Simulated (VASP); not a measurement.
# CrMo3 (Pm-3m) in VASP: a series of runs

Runs on CrMo3. Level: r2SCAN. Tasks: single point, relaxation of cell and atoms.

Everything below comes from runs of VASP 6.6.1. Logs are shortened: lines on timing, memory, paths and dates and some standing lists are left out, and cuts for length are marked.

### 1 The cell of the first run

It takes space group Pm-3m (No. 221, cubic). The conventional cell has a = 3.948 Å, b = 3.948 Å, c = 3.948 Å, α = 90.00°, β = 90.00°, γ = 90.00°. Within 3.7 Å of Cr (site symmetry m-3m) lie 12 Mo at 2.79 Å. Within 3.7 Å of Mo (site symmetry 4/mmm) lie 4 Cr at 2.79 Å and 8 Mo at 2.79 Å.

### 2 Single point, r2SCAN, collinear spin, ferromagnetic start

Contents of POSCAR:

```
CrMo3
1.0
    3.9482766821      0.0000000000      0.0000000000
    0.0000000000      3.9482766821      0.0000000000
    0.0000000000      0.0000000000      3.9482766821
Cr Mo
1 3
Direct
    0.0000000000      0.0000000000      0.0000000000
    0.0000000000      0.5000000000      0.5000000000
    0.5000000000      0.0000000000      0.5000000000
    0.5000000000      0.5000000000      0.0000000000
```

Contents of INCAR.step1:

```
PREC = Accurate ; ENCUT = 520
ISMEAR = 0 ; SIGMA = 0.1
LREAL = False ; LASPH = True
NELM = 150 ; ISPIN = 2
MAGMOM = 2.54 0 0 0 ; LMAXMIX = 4
NBANDS = 39 ; GGA = PE
ALGO = Normal ; EDIFF = 1E-4
LWAVE = True ; LCHARG = False
```

Contents of INCAR.step2:

```
PREC = Accurate ; ENCUT = 520
EDIFF = 1E-6 ; ISMEAR = 0
SIGMA = 0.1 ; LREAL = False
LASPH = True ; NELM = 150
ALGO = Normal ; ISIF = 2
LWAVE = False ; LCHARG = False
ISPIN = 2 ; MAGMOM = 2.54 0 0 0
LORBIT = 11 ; LMAXMIX = 4
METAGGA = R2SCAN ; LMIXTAU = True
NBANDS = 39 ; ISTART = 1
```

Contents of KPOINTS:

```
Automatic mesh
0
Gamma
  4 4 4
```

Potentials or basis: VASP PAW PBE potentials, release 64 (Cr_pv, Mo_sv).

Command:

```
$ cat potpaw_PBE.64/Cr_pv/POTCAR potpaw_PBE.64/Mo_sv/POTCAR > POTCAR
$ cp INCAR.step1 INCAR
$ mpirun -np 1 vasp_std > vasp.out
$ cp INCAR.step2 INCAR
$ mpirun -np 1 vasp_std > vasp.out
```

OUTCAR:

```text
PREC = Accurate
   ENCUT = 520
   EDIFF = 1E-6
   ISMEAR = 0
   LREAL = False
   LASPH = True
   NELM = 150
   ISIF = 2
   ISPIN = 2
   LORBIT = 11
   METAGGA = R2SCAN
   ISTART = 1

 ion  position               nearest neighbor table
   1  0.000  0.000  0.000-   2 2.79   3 2.79   4 2.79   2 2.79   3 2.79   2 2.79   4 2.79   2 2.79
                             3 2.79   4 2.79   3 2.79   4 2.79
   2  0.000  0.500  0.500-   1 2.79   3 2.79   4 2.79   1 2.79   4 2.79   1 2.79   3 2.79   1 2.79
                             3 2.79   4 2.79   4 2.79   3 2.79
   3  0.500  0.000  0.500-   1 2.79   2 2.79   4 2.79   1 2.79   4 2.79   2 2.79   4 2.79   4 2.79
                             1 2.79   2 2.79   1 2.79   2 2.79
   4  0.500  0.500  0.000-   1 2.79   2 2.79   3 2.79   2 2.79   3 2.79   1 2.79   3 2.79   3 2.79
                             1 2.79   2 2.79   2 2.79   1 2.79

  LATTYP: Found a simple cubic cell.
 ALAT       =     3.9482766821

  Lattice vectors:

 A1 = (   3.9482766821,   0.0000000000,   0.0000000000)
 A2 = (   0.0000000000,   3.9482766821,   0.0000000000)
 A3 = (   0.0000000000,   0.0000000000,   3.9482766821)

Analysis of symmetry for initial positions (statically):
=====================================================================
 Subroutine PRICEL returns:
 Original cell was already a primitive cell.

 Routine SETGRP: Setting up the symmetry group for a
 simple cubic supercell.

 Subroutine GETGRP returns: Found 48 space group operations
 (whereof 48 operations were pure point group operations)
 out of a pool of 48 trial point group operations.

The static configuration has the point symmetry O_h .

Analysis of symmetry for dynamics (positions and initial velocities):
=====================================================================
 Subroutine PRICEL returns:
 Original cell was already a primitive cell.

 Routine SETGRP: Setting up the symmetry group for a
 simple cubic supercell.

 Subroutine GETGRP returns: Found 48 space group operations
 (whereof 48 operations were pure point group operations)
 out of a pool of 48 trial point group operations.

The dynamic configuration has the point symmetry O_h .

Analysis of structural, dynamic, and magnetic symmetry:
=====================================================================
 Subroutine PRICEL returns:
 Original cell was already a primitive cell.

 Routine SETGRP: Setting up the symmetry group for a
 simple cubic supercell.

 Subroutine GETGRP returns: Found 48 space group operations
 (whereof 48 operations were pure point group operations)
 out of a pool of 48 trial point group operations.

The overall configuration has the point symmetry O_h .

 Subroutine INISYM returns: Found 48 space group operations
 (whereof 48 operations are pure point group operations),
 and found     1 'primitive' translations

----------------------------------------------------------------------------------------

                                     Primitive cell

  volume of cell :      61.5492

  direct lattice vectors                    reciprocal lattice vectors
     3.948276682  0.000000000  0.000000000     0.253275057  0.000000000  0.000000000
     0.000000000  3.948276682  0.000000000     0.000000000  0.253275057  0.000000000
     0.000000000  0.000000000  3.948276682     0.000000000  0.000000000  0.253275057

  length of vectors
     3.948276682  3.948276682  3.948276682     0.253275057  0.253275057  0.253275057

  position of ions in fractional coordinates (direct lattice)
     0.000000000  0.000000000  0.000000000
     0.000000000  0.500000000  0.500000000
     0.500000000  0.000000000  0.500000000
     0.500000000  0.500000000  0.000000000

  ion indices of the primitive-cell ions
   primitive index   ion index
                 1           1
                 2           2
                 3           3
                 4           4

----------------------------------------------------------------------------------------

 KPOINTS: Automatic mesh

Automatic generation of k-mesh.
 Grid dimensions read from file:
 generate k-points for:    4    4    4

 Generating k-lattice:

  Cartesian coordinates                     Fractional coordinates (reciprocal lattice)
     0.063318764  0.000000000  0.000000000     0.250000000  0.000000000  0.000000000
     0.000000000  0.063318764  0.000000000     0.000000000  0.250000000  0.000000000
     0.000000000  0.000000000  0.063318764     0.000000000  0.000000000  0.250000000

  Length of vectors
     0.063318764  0.063318764  0.063318764

  Shift w.r.t. Gamma in fractional coordinates (k-lattice)
     0.000000000  0.000000000  0.000000000

 Subroutine IBZKPT returns following result:
 ===========================================

 Found     10 irreducible k-points:

 Following reciprocal coordinates:
            Coordinates               Weight
  0.000000  0.000000  0.000000      1.000000
  0.250000  0.000000  0.000000      6.000000
  0.500000  0.000000  0.000000      3.000000
  0.250000  0.250000  0.000000     12.000000
  0.500000  0.250000  0.000000     12.000000
  0.500000  0.500000  0.000000      3.000000
  0.250000  0.250000  0.250000      8.000000
  0.500000  0.250000  0.250000     12.000000
  0.500000  0.500000  0.250000      6.000000
  0.500000  0.500000  0.500000      1.000000
   k-points           NKPTS =     10   k-points in BZ     NKDIM =     10   number of bands    NBANDS=     39
   number of dos      NEDOS =    301   number of ions     NIONS =      4
   total plane-waves  NPLWV =  27000
   dimension x,y,z NGX =    30 NGY =   30 NGZ =   30
   dimension x,y,z NGXF=    60 NGYF=   60 NGZF=   60
   ions per type =               1   3
   NGX,Y,Z   is equivalent  to a cutoff of  12.63, 12.63, 12.63 a.u.
   NGXF,Y,Z  is equivalent  to a cutoff of  25.26, 25.26, 25.26 a.u.
 SYSTEM =  unknown system
   PREC   = accura    normal or accurate (medium, high low for compatibility)
   ISTART =      1    job   : 0-new  1-cont  2-samecut
   ICHARG =      0    charge: 1-file 2-atom 10-const
   ISPIN  =      2    spin polarized calculation?
   LNONCOLLINEAR =      F non collinear calculations
   LSORBIT =      F    spin-orbit coupling
   LASPH  =      T    aspherical Exc in radial PAW
   ENCUT  =  520.0 eV  38.22 Ry    6.18 a.u.   7.34  7.34  7.34*2*pi/ulx,y,z
   NELM   =    150;   NELMIN=  2; NELMDL=  0     # of ELM steps
   EDIFF  = 0.1E-05   stopping-criterion for ELM
   LREAL  =      F    real-space projection
   EDIFFG = 0.1E-04   stopping-criterion for IOM
   NSW    =      0    number of steps for IOM
   IBRION =     -1    ionic relax: 0-MD 1-quasi-New 2-CG
   NFREE  =      0    steps in history (QN), initial steepest desc. (CG)
   ISIF   =      2    stress and relaxation
   ISYM   =      2    0-nonsym 1-usesym 2-fastsym
   POTIM  = 0.5000    time-step for ionic-motion
   TEBEG  =    0.0;   TEEND  =   0.0 temperature during run
   PSTRESS=    0.0 pullay stress
   NELECT =      54.0000    total number of electrons
   NUPDOWN=      -1.0000    fix difference up-down
   EMIN   =  10.00;   EMAX   =-10.00  energy-range for DOS
   EFERMI =   0.00;   METHOD = LEGACY
   ISMEAR =     0;   SIGMA  =   0.10  broadening in eV -4-tet -1-fermi 0-gaus
   EFERMI_NEDOS =   21; number of points for ismear=-14 and -15
   IALGO  =     38    algorithm
   IMIX   =      4    mixing-type and parameters
     AMIX     =   0.40;   BMIX     =  1.00
     AMIX_MAG =   1.60;   BMIX_MAG =  1.00
  volume/ion in A,a.u.               =      15.39       103.84
  Fermi-wavevector in a.u.,A,eV,Ry     =   1.567227  2.961629 33.418626  2.456200
  Thomas-Fermi vector in A             =   2.669438
   LORBIT       =     11    0 simple, 1 ext, 2 COOP (PROOUT), +10 PAW based schemes
   METAGGA = R2SCAN    functional components
   LHFCALC =     F    Hartree Fock is set to
   AEXX    =    0.0000 exact exchange contribution
   IVDW    =     0    specifies the selected vdW correction
   LEPSILON=     F    determine dielectric tensor
   LRPA    =     F    only Hartree local field effects (RPA)
 spin polarized calculation
 Gauss-broadening in eV      SIGMA  =   0.10
  energy-cutoff  :      520.00
  volume of cell :       61.55
 maximum number of plane-waves:      1674
 NGX is ok and might be reduce to    30

 number of electron      54.0000029 magnetization       3.2648733

 Free energy of the ion-electron system (eV)
  ---------------------------------------------------
  ext. energy  EPLUGINS =         0.00000000
  ---------------------------------------------------
  free energy    TOTEN  =       -91.41767655 eV

  energy without entropy =      -91.39565402  energy(sigma->0) =      -91.40666529

 E-fermi :  11.2435     XC(G=0): -14.3103

 val. band max:       11.2261619928   @ k =   0.0000   0.0000   0.0000
 cond. band min:      11.2688173814   @ k =   0.5000   0.2500   0.2500
 fundamental gap:      0.0426553886
 Fermi energy:        11.2435376170

 spin component 1

 k-point     1 :       0.0000    0.0000    0.0000
  band No.  band energies     occupation
      1     -51.4672      1.00000
      2     -51.1777      1.00000
      3     -51.1777      1.00000
      4     -34.5966      1.00000
      5     -34.5966      1.00000
      6     -34.5966      1.00000
[... 409 lines left out ...]
     38      15.5724      0.00000
     39      15.5724      0.00000
 Fermi energy:        11.2435376170

 spin component 2

 k-point     1 :       0.0000    0.0000    0.0000
  band No.  band energies     occupation
      1     -51.4775      1.00000
      2     -51.1867      1.00000
      3     -51.1867      1.00000
      4     -30.6867      1.00000
      5     -30.6867      1.00000
      6     -30.6867      1.00000
[... 409 lines left out ...]
     38      15.6436      0.00000
     39      15.6436      0.00000

------------------------ aborting loop because EDIFF is reached ----------------------------------------

  FORCE on cell =-STRESS in cart. coord.  units (eV):
  Direction    XX          YY          ZZ          XY          YZ          ZX
  --------------------------------------------------------------------------------------
  -------------------------------------------------------------------------------------
  Total        0.3212498      0.3212498      0.3212498      0.0000000     -0.0000000      0.0000000
  in kB        8.3623961      8.3623961      8.3623961      0.0000000     -0.0000000      0.0000000
  external PRESSURE =       8.3623961 kB  Pullay stress =       0.0000000 kB

 VOLUME and BASIS-vectors are now :
 -----------------------------------------------------------------------------
  energy-cutoff  :      520.00
  volume of cell :       61.55
      direct lattice vectors                 reciprocal lattice vectors
     3.948276682  0.000000000  0.000000000     0.253275057  0.000000000  0.000000000
     0.000000000  3.948276682  0.000000000     0.000000000  0.253275057  0.000000000
     0.000000000  0.000000000  3.948276682     0.000000000  0.000000000  0.253275057

 POSITION                                       TOTAL-FORCE (eV/Angst)
 -----------------------------------------------------------------------------------
      0.00000      0.00000      0.00000         0.000000      0.000000      0.000000
      0.00000      1.97414      1.97414         0.000000      0.000000      0.000000
      1.97414      0.00000      1.97414         0.000000      0.000000      0.000000
      1.97414      1.97414      0.00000         0.000000      0.000000      0.000000
 -----------------------------------------------------------------------------------
    total drift:                                0.000000      0.000000     -0.000000

  FREE ENERGIE OF THE ION-ELECTRON SYSTEM (eV)
  ---------------------------------------------------
  free  energy   TOTEN  =       -91.4176765500 eV

  energy  without entropy=      -91.3956540246  energy(sigma->0) =      -91.40666529

 total charge

# of ion       s       p       d       tot
------------------------------------------
    1        0.634   6.345   4.038  11.017
    2        2.382   6.177   3.901  12.460
    3        2.382   6.177   3.901  12.460
    4        2.382   6.177   3.901  12.460
--------------------------------------------------
tot          7.779  24.876  15.743  48.397

 magnetization (x)

# of ion       s       p       d       tot
------------------------------------------
    1        0.111   0.062   2.921   3.094
    2       -0.010   0.014  -0.021  -0.018
    3       -0.010   0.014  -0.021  -0.018
    4       -0.010   0.014  -0.021  -0.018
--------------------------------------------------
tot          0.080   0.103   2.858   3.041
```

It took 7 min on 1 thread of Intel Xeon 8259CL, shared host; peak memory 0.22 GiB.

Results:

| Item | Value |
| --- | --- |
| Free energy | -91.4177 eV |
| Pressure | 0.8 GPa |
| Net moment | 3.26 μB per cell |
| Site moments | Cr +3.09; Mo -0.02 μB |
| Valence electrons inside the program's atomic spheres | Cr 11.02; Mo 12.46 |

Caveat: the k points lie up to 0.40 Å⁻¹ apart; the PAW data sets were made with another functional, which shifts forces and pressure a little.

### 3 Single point, r2SCAN, collinear spin, ferromagnetic start

This run uses another cell than the first one, of 13.66 Å³/atom.

Contents of POSCAR:

```
CrMo3
1.0
    3.7945616562      0.0000000000      0.0000000000
    0.0000000000      3.7945616562      0.0000000000
    0.0000000000      0.0000000000      3.7945616562
Cr Mo
1 3
Direct
    0.0000000000      0.0000000000      0.0000000000
    0.0000000000      0.5000000000      0.5000000000
    0.5000000000      0.0000000000      0.5000000000
    0.5000000000      0.5000000000      0.0000000000
```

Contents of INCAR.step1:

```
PREC = Accurate
ENCUT = 520
ISMEAR = 0
SIGMA = 0.1
LREAL = False
LASPH = True
NELM = 150
ISPIN = 2
MAGMOM = 3 0 0 0
LMAXMIX = 4
NBANDS = 39
GGA = PE
ALGO = Normal
EDIFF = 1E-4
LWAVE = True
LCHARG = False
```

Contents of INCAR.step2:

```
PREC = Accurate
ENCUT = 520
EDIFF = 1E-6
ISMEAR = 0
SIGMA = 0.1
LREAL = False
LASPH = True
NELM = 150
ALGO = Normal
ISIF = 2
LWAVE = False
LCHARG = False
ISPIN = 2
MAGMOM = 3 0 0 0
LORBIT = 11
LMAXMIX = 4
METAGGA = R2SCAN
LMIXTAU = True
NBANDS = 39
ISTART = 1
```

Contents of KPOINTS:

```
Automatic mesh
0
Gamma
  6 6 6
```

Potentials or basis: VASP PAW PBE potentials, release 64 (Cr_pv, Mo_sv).

Command:

```
$ cat potpaw_PBE.64/Cr_pv/POTCAR potpaw_PBE.64/Mo_sv/POTCAR > POTCAR
$ cp INCAR.step1 INCAR
$ mpirun -np 1 vasp_std > vasp.out
$ cp INCAR.step2 INCAR
$ mpirun -np 1 vasp_std > vasp.out
```

Wall time 9.8 min (1 thread of Intel Xeon 8259CL, shared host); peak memory 0.22 GiB.

The run converged. Its results:

```
Free energy                                           : -90.5864 eV
Pressure                                              : 27.1 GPa
Band gap on the k mesh                                : zero (filled and empty bands overlap)
Net moment                                            : 0.01 μB per cell
Valence electrons inside the program's atomic spheres : Cr 11.26; Mo 12.73
```

Levels at points of the mesh, in eV from the Fermi level:
Spin up:
```csv
k point,band 25,band 26,band 27,band 28,band 29,band 30
"(0.00, 0.00, 0.00)",-0.76,1.96,1.96,3.63,3.86,3.86
"(0.50, 0.00, 0.00)",-1.69,0.19,0.33,1.00,1.00,1.25
"(0.50, 0.50, 0.00)",-1.81,-1.81,-1.20,0.52,0.82,0.82
"(0.50, 0.50, 0.50)",-0.95,-0.60,-0.60,1.47,1.47,1.47
```
Spin down:
```
           k point  band 24  band 25  band 26  band 27  band 28  band 29  band 30  band 31
(0.00, 0.00, 0.00)    -0.76    -0.76     1.96     1.96     3.64     3.87     3.87     3.87
(0.50, 0.00, 0.00)    -1.69    -1.69     0.19     0.33     1.00     1.00     1.25     1.57
(0.50, 0.50, 0.00)    -1.95    -1.80    -1.80    -1.19     0.52     0.82     0.82     0.90
(0.50, 0.50, 0.50)    -0.95    -0.95    -0.60    -0.60     1.47     1.47     1.47     2.37
```

Caveat: the cell stands under pressure; the moments typed at the start vanished in this run; the PAW data sets were made with another functional, which shifts forces and pressure a little.

### 4 Relaxation of cell and atoms, r2SCAN, collinear spin, ferromagnetic start

This run uses another cell than the first one, of 13.66 Å³/atom.

POSCAR is that of step 3.

Contents of INCAR.step1:

```
PREC = Accurate
ENCUT = 600
ISMEAR = 0
SIGMA = 0.1
LREAL = False
LASPH = True
NELM = 150
ISPIN = 2
MAGMOM = 2.54 0 0 0
LMAXMIX = 4
GGA = PE
ALGO = Normal
EDIFF = 1E-4
LWAVE = True
LCHARG = False
```

Contents of INCAR.step2:

```
PREC = Accurate
ENCUT = 600
EDIFF = 1E-6
ISMEAR = 0
SIGMA = 0.1
LREAL = False
LASPH = True
NELM = 150
ALGO = Normal
ISIF = 3
LWAVE = False
LCHARG = False
ISPIN = 2
MAGMOM = 2.54 0 0 0
LORBIT = 11
LMAXMIX = 4
METAGGA = R2SCAN
LMIXTAU = True
IBRION = 2
NSW = 90
EDIFFG = -0.04
ISTART = 1
```

Contents of KPOINTS:

```
Automatic mesh
0
Gamma
  4 4 4
```

Command:

```
$ cat potpaw_PBE.64/Cr_pv/POTCAR potpaw_PBE.64/Mo_sv/POTCAR > POTCAR
$ cp INCAR.step1 INCAR
$ mpirun -np 1 vasp_std > vasp.out
$ cp INCAR.step2 INCAR
$ mpirun -np 1 vasp_std > vasp.out
```

It took 39 min on 1 thread of Intel Xeon 8259CL, shared host; peak memory 0.24 GiB.

Results (log left out):

```
Free energy                                           : -90.9001 eV
Relaxed volume                                        : 14.98 Å³/atom
Relaxed cell                                          : a = 3.913 Å, b = 3.913 Å, c = 3.913 Å, α = 90.00°, β = 90.00°, γ = 90.00°
Space group after relaxing (to 0.1 Å)                 : Pm-3m (No. 221)
Pressure after relaxing                               : 0.0 GPa
Band gap on the k mesh                                : zero (filled and empty bands overlap)
Net moment                                            : 0.00 μB per cell
Valence electrons inside the program's atomic spheres : Cr 11.09; Mo 12.50
```

Final structure:
```
CELL_PARAMETERS angstrom
3.91292 0.00000 0.00000
0.00000 3.91292 0.00000
0.00000 0.00000 3.91292
ATOMIC_POSITIONS crystal
Cr 0.00000 0.00000 0.00000
Mo 0.00000 0.50000 0.50000
Mo 0.50000 0.00000 0.50000
Mo 0.50000 0.50000 0.00000
```

Levels at points of the mesh, in eV from the Fermi level:
Spin up:
| k point | band 25 | band 26 | band 27 | band 28 | band 29 | band 30 |
| --- | --- | --- | --- | --- | --- | --- |
| (0.00, 0.00, 0.00) | -0.57 | 1.83 | 1.83 | 3.46 | 3.46 | 3.46 |
| (0.50, 0.00, 0.00) | -1.50 | 0.23 | 0.34 | 0.95 | 0.95 | 1.23 |
| (0.50, 0.50, 0.00) | -1.58 | -1.58 | -0.96 | 0.58 | 0.87 | 0.87 |
| (0.50, 0.50, 0.50) | -0.72 | -0.39 | -0.39 | 1.22 | 1.22 | 1.22 |
Spin down:
```tsv
k point	band 23	band 24	band 25	band 26	band 27	band 28	band 29	band 30	band 31	band 32
(0.00, 0.00, 0.00)	-0.57	-0.57	-0.57	1.83	1.83	3.46	3.46	3.46	3.77	3.77
(0.50, 0.00, 0.00)	-2.15	-1.50	-1.50	0.24	0.34	0.94	0.94	1.23	1.50	1.50
(0.50, 0.50, 0.00)	-1.84	-1.59	-1.58	-1.58	-0.95	0.59	0.87	0.87	0.94	1.29
(0.50, 0.50, 0.50)	-0.72	-0.72	-0.72	-0.39	-0.39	1.22	1.22	1.22	1.93	3.21
```

Caveat: the k points lie up to 0.40 Å⁻¹ apart in the final cell, too coarse for converged energies and pressures of a metal; the moments typed at the start vanished in this run; the PAW data sets were made with another functional, which shifts forces and pressure a little.

The gap in the log of VASP goes by the Fermi energy; the results here count the filled bands.